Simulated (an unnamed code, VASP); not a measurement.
One calculation of CdS, two programs

POSCAR

```
CdS
1.0
    4.1666818299      0.0000000000      0.0000000000
   -2.0833409149      3.6084523142      0.0000000000
    0.0000000000      0.0000000000      6.7725296513
Cd S
2 2
Direct
    0.6666666667      0.3333333333      0.5017379583
    0.3333333333      0.6666666667      0.0017379583
    0.6666666667      0.3333333333      0.8785720417
    0.3333333333      0.6666666667      0.3785720417
```

Contents of INCAR.step1:

```
SYSTEM = CdS
PREC     = Accurate       ! precision mode
ENCUT    = 600            ! plane-wave cutoff, eV
ISMEAR   = 0              ! smearing method
SIGMA    = 0.02           ! smearing width, eV
LREAL    = .False.        ! projectors in reciprocal space
LASPH    = .True.         ! aspherical terms in the spheres
NELM     = 80             ! most SCF steps
GGA      = PE             ! functional
ALGO     = Normal         ! electronic algorithm
EDIFF    = 1E-4           ! SCF threshold, eV
LWAVE    = .True.         ! write WAVECAR
LCHARG   = .False.        ! write CHGCAR
```

File INCAR.step2:

```
SYSTEM = CdS
PREC     = Accurate       ! precision mode
ENCUT    = 600            ! plane-wave cutoff, eV
EDIFF    = 1E-6           ! SCF threshold, eV
ISMEAR   = 0              ! smearing method
SIGMA    = 0.02           ! smearing width, eV
LREAL    = .False.        ! projectors in reciprocal space
LASPH    = .True.         ! aspherical terms in the spheres
NELM     = 80             ! most SCF steps
ALGO     = Normal         ! electronic algorithm
ISIF     = 3              ! what is computed and relaxed
LWAVE    = .False.        ! write WAVECAR
LCHARG   = .False.        ! write CHGCAR
METAGGA  = R2SCAN         ! meta-GGA
LMIXTAU  = .True.       
IBRION   = 2              ! ionic algorithm
NSW      = 80             ! ionic steps
EDIFFG   = -0.01          ! ionic threshold
ISTART   = 1
```

KPOINTS

```
Automatic mesh
0
Gamma
  6 6 4
  0 0 0
```

Input for the unnamed code:

```yaml
crystal:
  lattice:
    - [4.1666818299, 0.0, 0.0]
    - [-2.0833409149, 3.6084523142, 0.0]
    - [0.0, 0.0, 6.7725296513]
  atoms:
    - { symbol: Cd, position: [0.6666666667, 0.3333333333, 0.5017379583] }
    - { symbol: Cd, position: [0.3333333333, 0.6666666667, 0.0017379583] }
    - { symbol: S, position: [0.6666666667, 0.3333333333, 0.8785720417] }
    - { symbol: S, position: [0.3333333333, 0.6666666667, 0.3785720417] }
basis:
  ecutwfc: 500
kpoints:
  mp_grid: { grid: [6, 6, 4] }
hamiltonian:
  xc: r2scan
scf:
  occupations: { method: gaussian, width: 0.02 }
output:
  forces: true
  stress: true
  eigenvalues: true
relax:
  adjacent_minimum: "off"
  f_tol: 0.01
  max_steps: 60
  cell: { stress_tol: 0.1 }
```

Alike in both runs: task relaxation of cell and atoms; functional r2SCAN; k mesh 6 × 6 × 4; occupations gaussian, width 0.02 eV; no spin polarisation.

|  | VASP | unnamed code |
| --- | --- | --- |
| version | VASP 6.6.1 | unnamed code |
| potentials or method | VASP PAW PBE potentials, release 64 (Cd, S) | scalar-relativistic, plane waves, PAW |
| plane-wave cutoff (eV) | 600 | 500 |
| valence electrons in the cell | 36 | 52 |

The unnamed code gave:

* gap on the k mesh at the Fermi level, each at its own relaxed structure (eV): 1.63
* relaxed volume (Å³/atom): 25.39
* relaxed length of the cell vector where the two differ most in proportion (Å): 6.765

Q: What did VASP give for the same quantities?

A: gap on the k mesh at the Fermi level, each at its own relaxed structure (eV): 1.62; relaxed volume (Å³/atom): 25.51; relaxed length of the cell vector where the two differ most in proportion (Å): 6.777.

VASP's potentials were made for PBE, not for r2SCAN. VASP's potentials hold 36 valence electrons a cell and the unnamed code's 52, so a difference there can come from the potentials and not from the codes.

How long it took:

|  | unnamed code | VASP |
| --- | --- | --- |
| wall time | 71 s | not given |
| run on | 1 thread | 1 core |
| processor | Intel Xeon at 2.5 GHz (Skylake/Cascade Lake) | virtual AMD Turin |
| launch command | `dft run input.yaml --threads 1 --pin off --max-ram 2560MiB --backend cpu --events-out ev --progress --plain --runs-dir out` | `mpirun -np 1 vasp_std > vasp.out` |

Each run was timed once on a host shared with other jobs, which can slow it. The unnamed code's time covers its whole relaxation, of 3 steps. The unnamed code was a development build. These times show the scale of the cost.
